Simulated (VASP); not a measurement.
# HfSi2 in VASP: single point with PBEsol

Aim: the single point of HfSi2 with PBEsol.

Program: VASP 6.6.1. These are calculated values, not measurements. Logs are shortened: lines on timing, memory, paths and dates and some standing lists are left out, and cuts for length are marked.

## 1. The cell of the first run

The cell holds a slab with vacuum, 21 atoms: a = 3.650 Å, b = 7.400 Å, c = 25.907 Å, α = 90.00°, β = 90.00°, γ = 104.28°.

## 2. Single point, PBEsol

Contents of INCAR:

```
SYSTEM = HfSi2
PREC = Accurate ; ENCUT = 400
EDIFF = 1E-6 ; ISMEAR = 0
SIGMA = 0.1 ; LREAL = .False.
LASPH = .True. ; NELM = 120
ALGO = Normal ; ISIF = 2
LWAVE = .False. ; LCHARG = .True.
LDIPOL = .True. ; IDIPOL = 3
DIPOL = 0.5 0.5 0.500 ; GGA = PS
LELF = .True. ; LVHAR = .True.
LVACPOTAV = .True. ; ISYM = 0
NBANDS = 79 ; GGA_COMPAT = .False.
NELMDL = -8
```

Contents of KPOINTS:

```
Automatic mesh
0
Gamma
  10 5 1
  0 0 0
```

Contents of POSCAR:

```
HfSi2
1.0
    3.6502738940      0.0000000000      0.0000000000
   -1.8251369470      7.1716810493      0.0000000000
    0.0000000000      0.0000000000     25.9070552106
Hf Si
7 14
Direct
    0.3985334844      0.7972949519      0.2923891836
    0.6028464053      0.2056992685      0.3572218483
    0.3970439007      0.7941937463      0.4301675931
    0.6047858486      0.2096444884      0.4999999991
    0.3970438998      0.7941937471      0.5698324072
    0.6028464062      0.2056992710      0.6427781523
    0.3985334858      0.7972949582      0.7076108173
    0.0410532610      0.0820943948      0.2844273393
    0.7535198831      0.5070065506      0.2914047855
    0.9463434577      0.8926371340      0.3598151512
    0.2513330531      0.5023972693      0.3569333898
    0.0574727094      0.1146279580      0.4289771843
    0.7501716318      0.5007090851      0.4292827649
    0.9476776027      0.8953869843      0.5000000000
    0.2515937761      0.5030334023      0.5000000000
    0.0574727133      0.1146279612      0.5710228155
    0.7501716288      0.5007090874      0.5707172352
    0.9463434599      0.8926371384      0.6401848489
    0.2513330527      0.5023972701      0.6430666102
    0.0410532614      0.0820944005      0.7155726603
    0.7535198909      0.5070065581      0.7085952139
```

Potentials or basis: VASP PAW PBE potentials, release 64 (Hf_pv, Si).

The run is started by

```bash
$ cat potpaw_PBE.64/Hf_pv/POTCAR potpaw_PBE.64/Si/POTCAR > POTCAR
$ mpirun -np 1 vasp_std > vasp.out
```

OUTCAR:

```text
SYSTEM = HfSi2
   PREC = Accurate
   ENCUT = 400
   EDIFF = 1E-6
   ISMEAR = 0
   LREAL = .False.
   LASPH = .True.
   NELM = 120
   ISIF = 2
   GGA = PS
   ISYM = 0
   NELMDL = -8

 ion  position               nearest neighbor table
   1  0.399  0.797  0.292-  10 2.62  10 2.62  11 2.70   8 2.75   8 2.75   9 2.77   9 2.77   2 3.38
                             3 3.57
   2  0.603  0.206  0.357-  12 2.69  12 2.69   9 2.75   8 2.77   8 2.77  11 2.80  11 2.80  13 2.82
                            10 2.89  10 2.89   1 3.38   3 3.50   4 3.70
   3  0.397  0.794  0.430-  14 2.67  14 2.67  10 2.67  10 2.67  15 2.76  13 2.79  13 2.79  11 2.82
                            12 2.93  12 2.94   4 3.49   2 3.50   1 3.57   5 3.62
   4  0.605  0.210  0.500-  12 2.68  16 2.68  12 2.68  16 2.68  13 2.78  17 2.78  15 2.79  15 2.79
                            14 2.90  14 2.90   3 3.49   5 3.49   2 3.70   6 3.70
   5  0.397  0.794  0.570-  14 2.67  14 2.67  18 2.67  18 2.67  15 2.76  17 2.79  17 2.79  19 2.82
                            16 2.93  16 2.94   4 3.49   6 3.50   7 3.57   3 3.62
   6  0.603  0.206  0.643-  16 2.69  16 2.69  21 2.75  20 2.77  20 2.77  19 2.80  19 2.80  17 2.82
                            18 2.89  18 2.89   7 3.38   5 3.50   4 3.70
   7  0.399  0.797  0.708-  18 2.62  18 2.62  19 2.70  20 2.75  20 2.75  21 2.77  21 2.77   6 3.38
                             5 3.57
   8  0.041  0.082  0.284-  10 2.38   1 2.75   1 2.75   2 2.77   2 2.77
   9  0.754  0.507  0.291-  11 2.49  11 2.49   2 2.75   1 2.77   1 2.77
  10  0.946  0.893  0.360-   8 2.38  12 2.40   1 2.62   1 2.62   3 2.67   3 2.67   2 2.89   2 2.89

  11  0.251  0.502  0.357-   9 2.49   9 2.49  13 2.62  13 2.62   1 2.70   2 2.80   2 2.80   3 2.82

  12  0.057  0.115  0.429-  10 2.40  14 2.42   4 2.68   4 2.68   2 2.69   2 2.69   3 2.93   3 2.94

  13  0.750  0.501  0.429-  15 2.59  15 2.59  11 2.62  11 2.62   4 2.78   3 2.79   3 2.79   2 2.82

  14  0.948  0.895  0.500-  12 2.42  16 2.42   3 2.67   5 2.67   3 2.67   5 2.67   4 2.90   4 2.90

  15  0.252  0.503  0.500-  17 2.59  13 2.59  13 2.59  17 2.59   3 2.76   5 2.76   4 2.79   4 2.79

  16  0.057  0.115  0.571-  18 2.40  14 2.42   4 2.68   4 2.68   6 2.69   6 2.69   5 2.93   5 2.94

  17  0.750  0.501  0.571-  15 2.59  15 2.59  19 2.62  19 2.62   4 2.78   5 2.79   5 2.79   6 2.82

  18  0.946  0.893  0.640-  20 2.38  16 2.40   7 2.62   7 2.62   5 2.67   5 2.67   6 2.89   6 2.89

  19  0.251  0.502  0.643-  21 2.49  21 2.49  17 2.62  17 2.62   7 2.70   6 2.80   6 2.80   5 2.82

  20  0.041  0.082  0.716-  18 2.38   7 2.75   7 2.75   6 2.77   6 2.77
  21  0.754  0.507  0.709-  19 2.49  19 2.49   6 2.75   7 2.77   7 2.77

IMPORTANT INFORMATION: All symmetrisations will be switched off!
NOSYMM: (Re-)initialisation of all symmetry stuff for point group C_1.

----------------------------------------------------------------------------------------

                                     Primitive cell

  volume of cell :     678.2104

  direct lattice vectors                    reciprocal lattice vectors
     3.650273894  0.000000000  0.000000000     0.273952046  0.069718661  0.000000000
    -1.825136947  7.171681049  0.000000000     0.000000000  0.139437322  0.000000000
     0.000000000  0.000000000 25.907055211     0.000000000  0.000000000  0.038599524

  length of vectors
     3.650273894  7.400279316 25.907055211     0.282684303  0.139437322  0.038599524

  position of ions in fractional coordinates (direct lattice)
     0.398533484  0.797294952  0.292389184
     0.602846405  0.205699268  0.357221848
     0.397043901  0.794193746  0.430167593
     0.604785849  0.209644488  0.499999999
     0.397043900  0.794193747  0.569832407
     0.602846406  0.205699271  0.642778152
[... 13 lines left out ...]
     0.041053261  0.082094400  0.715572660
     0.753519891  0.507006558  0.708595214

  ion indices of the primitive-cell ions
   primitive index   ion index
                 1           1
                 2           2
                 3           3
                 4           4
                 5           5
                 6           6
[... 13 lines left out ...]
                20          20
                21          21

----------------------------------------------------------------------------------------

 KPOINTS: Automatic mesh

Automatic generation of k-mesh.
 Grid dimensions read from file:
 generate k-points for:   10    5    1

 Generating k-lattice:

  Cartesian coordinates                     Fractional coordinates (reciprocal lattice)
     0.027395205  0.006971866  0.000000000     0.100000000 -0.000000000  0.000000000
     0.000000000  0.027887464  0.000000000     0.000000000  0.200000000  0.000000000
     0.000000000  0.000000000  0.038599524     0.000000000  0.000000000  1.000000000

  Length of vectors
     0.028268430  0.027887464  0.038599524

  Shift w.r.t. Gamma in fractional coordinates (k-lattice)
     0.000000000  0.000000000  0.000000000

 -----------------------------------------------------------------------------
|                                                                             |
|           W    W    AA    RRRRR   N    N  II  N    N   GGGG   !!!           |
|           W    W   A  A   R    R  NN   N  II  NN   N  G    G  !!!           |
|           W    W  A    A  R    R  N N  N  II  N N  N  G       !!!           |
|           W WW W  AAAAAA  RRRRR   N  N N  II  N  N N  G  GGG   !            |
|           WW  WW  A    A  R   R   N   NN  II  N   NN  G    G                |
|           W    W  A    A  R    R  N    N  II  N    N   GGGG   !!!           |
|                                                                             |
|     Your reciprocal lattice and k-lattice belong to different lattice       |
|     classes:                                                                |
|                                                                             |
|        The reciprocal lattice is base centered orthorhombic,                |
|        whereas your k-lattice is simple monoclinic.                         |
|                                                                             |
|     Results are often still useful ...                                      |
|                                                                             |
 -----------------------------------------------------------------------------

 WARNING: IBZKPT: internal override: KBLOWUP is changed to .FALSE.
      ... skipping the blow-up phase ...

 Subroutine IBZKPT returns following result:
 ===========================================

 Found     26 irreducible k-points:

 Following reciprocal coordinates:
            Coordinates               Weight
  0.000000  0.000000  0.000000      1.000000
  0.100000 -0.000000  0.000000      2.000000
  0.200000 -0.000000  0.000000      2.000000
  0.300000  0.000000  0.000000      2.000000
  0.400000 -0.000000  0.000000      2.000000
  0.500000  0.000000  0.000000      1.000000
[... 16 lines left out ...]
 -0.400000  0.400000  0.000000      2.000000
 -0.300000  0.400000  0.000000      2.000000
 [... further k-points ...]
   k-points           NKPTS =     26   k-points in BZ     NKDIM =     26   number of bands    NBANDS=     79
   number of dos      NEDOS =    301   number of ions     NIONS =     21
   total plane-waves  NPLWV = 207360
   dimension x,y,z NGX =    24 NGY =   48 NGZ =  180
   dimension x,y,z NGXF=    48 NGYF=   96 NGZF=  360
   ions per type =               7  14
   NGX,Y,Z   is equivalent  to a cutoff of  10.93, 10.78, 11.55 a.u.
   NGXF,Y,Z  is equivalent  to a cutoff of  21.86, 21.57, 23.10 a.u.
 SYSTEM =  HfSi2
   PREC   = accura    normal or accurate (medium, high low for compatibility)
   ISTART =      0    job   : 0-new  1-cont  2-samecut
   ICHARG =      2    charge: 1-file 2-atom 10-const
   ISPIN  =      1    spin polarized calculation?
   LNONCOLLINEAR =      F non collinear calculations
   LSORBIT =      F    spin-orbit coupling
   LASPH  =      T    aspherical Exc in radial PAW
   ENCUT  =  400.0 eV  29.40 Ry    5.42 a.u.   5.95 12.07 42.25*2*pi/ulx,y,z
   NELM   =    120;   NELMIN=  2; NELMDL= -8     # of ELM steps
   EDIFF  = 0.1E-05   stopping-criterion for ELM
   LREAL  =      F    real-space projection
   EDIFFG = 0.1E-04   stopping-criterion for IOM
   NSW    =      0    number of steps for IOM
   IBRION =     -1    ionic relax: 0-MD 1-quasi-New 2-CG
   NFREE  =      0    steps in history (QN), initial steepest desc. (CG)
   ISIF   =      2    stress and relaxation
   ISYM   =      0    0-nonsym 1-usesym 2-fastsym
   POTIM  = 0.5000    time-step for ionic-motion
   TEBEG  =    0.0;   TEEND  =   0.0 temperature during run
   PSTRESS=    0.0 pullay stress
   NELECT =     126.0000    total number of electrons
   NUPDOWN=      -1.0000    fix difference up-down
   EMIN   =  10.00;   EMAX   =-10.00  energy-range for DOS
   EFERMI =   0.00;   METHOD = LEGACY
   ISMEAR =     0;   SIGMA  =   0.10  broadening in eV -4-tet -1-fermi 0-gaus
   EFERMI_NEDOS =   21; number of points for ismear=-14 and -15
   IALGO  =     38    algorithm
   IMIX   =      4    mixing-type and parameters
     AMIX     =   0.40;   BMIX     =  1.00
     AMIX_MAG =   1.60;   BMIX_MAG =  1.00
  volume/ion in A,a.u.               =      32.30       217.94
  Fermi-wavevector in a.u.,A,eV,Ry     =   0.934136  1.765261 11.872585  0.872610
  Thomas-Fermi vector in A             =   2.060910
   LORBIT       =      0    0 simple, 1 ext, 2 COOP (PROOUT), +10 PAW based schemes
   GGA     = PS    functional components
   LHFCALC =     F    Hartree Fock is set to
   AEXX    =    0.0000 exact exchange contribution
   IVDW    =     0    specifies the selected vdW correction
   LEPSILON=     F    determine dielectric tensor
   LRPA    =     F    only Hartree local field effects (RPA)
 non-spin polarized calculation
 Gauss-broadening in eV      SIGMA  =   0.10
  energy-cutoff  :      400.00
  volume of cell :      678.21
 maximum number of plane-waves:     12375
   NGX = 11   NGY = 25   NGZ = 85

 dipolmoment           0.000000      0.000000     -0.000003 electrons x Angstroem

 number of electron     125.9999991 magnetization

 dipolmoment           0.000000      0.000000      0.000027 electrons x Angstroem

 Free energy of the ion-electron system (eV)
  ---------------------------------------------------
  ext. energy  EPLUGINS =         0.00000000
  ---------------------------------------------------
  free energy    TOTEN  =      -162.39889205 eV

  energy without entropy =     -162.37133195  energy(sigma->0) =     -162.38511200

 E-fermi :   1.8147     XC(G=0):  -6.4869

 val. band max:        1.8133461220   @ k =   0.0000   0.2000   0.0000
 cond. band min:       1.8270318896   @ k =   0.0000   0.0000   0.0000
 fundamental gap:      0.0136857676
 Fermi energy:         1.8147331166

 k-point     1 :       0.0000    0.0000    0.0000
  band No.  band energies     occupation
      1     -29.0374      2.00000
      2     -29.0371      2.00000
      3     -28.7345      2.00000
      4     -28.7344      2.00000
      5     -28.7192      2.00000
      6     -28.7192      2.00000
[... 67 lines left out ...]
     74       3.8105      0.00000
     75       3.9127      0.00000
[... 1792 lines left out ...]
     74       3.9329      0.00000
     75       4.0858      0.00000

 [... further k-points ...]

 [bands above 75 left out]

------------------------ aborting loop because EDIFF is reached ----------------------------------------

  FORCE on cell =-STRESS in cart. coord.  units (eV):
  Direction    XX          YY          ZZ          XY          YZ          ZX
  --------------------------------------------------------------------------------------
  -------------------------------------------------------------------------------------
  Total       -8.3669592     -6.6642854      0.2094689     -0.0319923     -0.0000637     -0.0000079
  in kB      -19.7657712    -15.7434424      0.4948409     -0.0755773     -0.0001504     -0.0000186
  external PRESSURE =     -11.6714576 kB  Pullay stress =       0.0000000 kB

 VOLUME and BASIS-vectors are now :
 -----------------------------------------------------------------------------
  energy-cutoff  :      400.00
  volume of cell :      678.21
      direct lattice vectors                 reciprocal lattice vectors
     3.650273894  0.000000000  0.000000000     0.273952046  0.069718661  0.000000000
    -1.825136947  7.171681049  0.000000000     0.000000000  0.139437322  0.000000000
     0.000000000  0.000000000 25.907055211     0.000000000  0.000000000  0.038599524

 POSITION                                       TOTAL-FORCE (eV/Angst)
 -----------------------------------------------------------------------------------
     -0.00042      5.71795      7.57494         0.000423      0.006241     -0.002857
      1.82513      1.47521      9.25457        -0.000196     -0.012722     -0.010108
     -0.00019      5.69570     11.14438        -0.000111      0.008158     -0.006702
      1.82500      1.50350     12.95353         0.000039     -0.008650     -0.000033
     -0.00019      5.69570     14.76268        -0.000112      0.008185      0.006565
      1.82513      1.47521     16.65249        -0.000195     -0.012772      0.010014
[... 13 lines left out ...]
      0.00002      0.58875     18.53838        -0.000106      0.000348      0.002910
      1.82520      3.63609     18.35762         0.000021      0.002982     -0.002070
 -----------------------------------------------------------------------------------
    total drift:                                0.000864      0.000212     -0.000576

  FREE ENERGIE OF THE ION-ELECTRON SYSTEM (eV)
  ---------------------------------------------------
  free  energy   TOTEN  =      -162.3988920499 eV

  energy  without entropy=     -162.3713319486  energy(sigma->0) =     -162.38511200

 vacuum level on the upper side and lower side of the slab         6.194         6.193
```

It took 55 min on 1 thread of Oxide Virtual Turin-like, shared host; peak memory 0.89 GiB.

What came out:

```yaml
Free_energy: -162.3989 eV
Largest_force: 0.022 eV/Å
Band_gap_on_the_k_mesh: zero (bands 63 and 64 overlap by 1.05 eV)
```

Forces on the atoms (eV/Å):
```
Hf   0.000  0.006 -0.003
Hf   0.000 -0.013 -0.010
Hf   0.000  0.008 -0.007
Hf   0.000 -0.009  0.000
Hf   0.000  0.008  0.007
Hf   0.000 -0.013  0.010
Hf   0.000  0.006  0.003
Si   0.000  0.000 -0.003
Si   0.000  0.003  0.002
Si   0.000  0.013 -0.018
Si   0.000 -0.001 -0.008
Si   0.000 -0.016 -0.004
Si   0.000 -0.003 -0.003
Si   0.000  0.015  0.000
Si   0.000 -0.005  0.000
Si   0.000 -0.016  0.004
Si   0.000 -0.003  0.003
Si   0.000  0.013  0.018
Si   0.000 -0.001  0.008
Si   0.000  0.000  0.003
Si   0.000  0.003 -0.002
```

Caveat: the PAW data sets were made with another functional, which shifts forces and pressure a little; spin-orbit coupling is left out, which moves the levels of the heavy elements.
